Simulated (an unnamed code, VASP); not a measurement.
# Two plane-wave programs on Bi3S5

```xyz
8
Lattice="7.7284 0.0000 0.0000 -3.8642 6.6930 0.0000 0.0000 0.0000 3.5711" Properties=species:S:1:pos:R:3 pbc="T T T"
Bi    5.2138    0.0000    1.7855
Bi   -2.6069    4.5153    1.7855
Bi    1.2573    2.1777    1.7855
S     1.9388    0.0000    0.0000
S    -0.9694    1.6790    0.0000
S     2.8948    5.0139    0.0000
S     0.0000    4.4620    0.0000
S     3.8642    2.2310    0.0000
```

Change from the starting cell: species swapped into the Ce3Pd5 type (P-62m, No. 189).

Alike in both runs: functional PBE; k mesh 6 × 6 × 10; occupations gaussian, width 0.1 eV; no spin polarisation.

The unnamed code relaxed the structure, and its values are those at the end. VASP's run is a single point on that final structure, the one shown.

|  | VASP | unnamed code |
| --- | --- | --- |
| version | VASP 6.6.1 | unnamed code |
| potentials or method | VASP PAW PBE potentials, release 64 (Bi_d, S) | scalar-relativistic, plane waves, PAW |
| plane-wave cutoff (eV) | 520 | 420 |
| valence electrons in the cell | 75 | 75 |

VASP gave:

| Property | Result |
| --- | --- |
| gap on the k mesh at the Fermi level (eV) | none |
| pressure (GPa) | -0.1 |

Question: Which values does the unnamed code return?

Answer: gap on the k mesh at the Fermi level (eV): none; pressure (GPa): 0.0.

A gap of «none» marks a metal or a gap that the smearing closes.

Spin-orbit coupling is off throughout.

How long it took:

|  | unnamed code | VASP |
| --- | --- | --- |
| wall time | 116 s | not given |
| run on | 1 thread | 1 core |
| processor | Intel Xeon Platinum 8375C (Ice Lake) | Intel Xeon 8259CL |
| launch command | `dft run input.yaml --threads 1 --pin off --max-ram 2560MiB --backend cpu --events-out ev --progress --plain --runs-dir out` | `mpirun -np 1 vasp_std > vasp.out` |

Each run was timed once on a host shared with other jobs, which can slow it. The unnamed code's time covers its whole relaxation, of 4 steps. The unnamed code was a development build. These times show the scale of the cost.
